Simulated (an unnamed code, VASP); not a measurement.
## Ag: VASP beside the unnamed code

File INCAR:

```
PREC = Accurate
ENCUT = 500
EDIFF = 1E-6
ISMEAR = 0
SIGMA = 0.15
LREAL = F
LASPH = T
NELM = 120
ALGO = Normal
ISIF = 2
LWAVE = F
LCHARG = F
GGA = PS
NBANDS = 30
GGA_COMPAT = F
```

The input KPOINTS:

```
Automatic mesh
0
Gamma
  20 14 12
```

File POSCAR:

```
Ag
1.0
   -2.8670626684      0.0000000000      0.0000000000
    0.0000000000      0.0000000000     -4.6907149289
    0.0000000000     -4.9658982101      0.0000000000
Ag
4
Direct
    0.5000000000      0.6860438644      0.1666666667
    0.0000000000      0.8139561356      0.6666666667
    0.0000000000      0.1860438644      0.3333333333
    0.5000000000      0.3139561356      0.8333333333
```

Input for the unnamed code:

```yaml
crystal:
  lattice:
    - [-2.8670626684, 0.0, 0.0]
    - [0.0, 0.0, -4.6907149289]
    - [0.0, -4.9658982101, 0.0]
  atoms:
    - { symbol: Ag, position: [0.5, 0.6860438644, 0.1666666667] }
    - { symbol: Ag, position: [0.0, 0.8139561356, 0.6666666667] }
    - { symbol: Ag, position: [0.0, 0.1860438644, 0.3333333333] }
    - { symbol: Ag, position: [0.5, 0.3139561356, 0.8333333333] }
basis:
  ecutwfc: 420
kpoints:
  mp_grid: { grid: [20, 14, 12] }
hamiltonian:
  xc: pbesol
scf:
  occupations: { method: gaussian, width: 0.15 }
output:
  forces: true
  stress: true
  eigenvalues: true
  write_density: true
  write_potential: true
  elf: true
  volumetric_format: npy
```

Change from the starting cell: mode 7 (91.3 1/cm) frozen in, largest displacement -0.300 Å.

Alike in both runs: task single point; functional PBEsol; k mesh 20 × 14 × 12; occupations gaussian, width 0.15 eV; no spin polarisation.

```csv
,VASP,unnamed code
version,VASP 6.6.1,unnamed code
potentials or method,"VASP PAW PBE potentials, release 64 (Ag)","scalar-relativistic, plane waves, PAW"
plane-wave cutoff (eV),500,420
valence electrons in the cell,44,76
```

The unnamed code gave:

```
gap on the k mesh at the Fermi level (eV)                     : none
pressure (GPa)                                                : 7.8
traceless stress, the component that is largest in VASP (GPa) : -8.67
rms of the force components (eV/Å)                            : 1.449
```

What did VASP give for the same quantities?

gap on the k mesh at the Fermi level (eV): none; pressure (GPa): 7.6; traceless stress, the component that is largest in VASP (GPa): -8.56; rms of the force components (eV/Å): 1.429.

VASP's potentials were made for PBE, not for PBEsol. Atom by atom the forces differ by 0.020 eV/Å (rms over components). A gap of «none» marks a metal or a gap that the smearing closes. VASP's potentials hold 44 valence electrons a cell and the unnamed code's 76, so a difference there can come from the potentials and not from the codes.

Run times:

- unnamed code: 51 s of wall time on 2 threads of an Arm Neoverse V1, started by `dft run input.yaml --threads 2 --pin off --max-ram 5120MiB --backend cpu --events-out ev --progress --plain --runs-dir out`.

Each run was timed once on a host shared with other jobs, which can slow it. A run may also have computed things that aren't shown. The unnamed code was a development build.
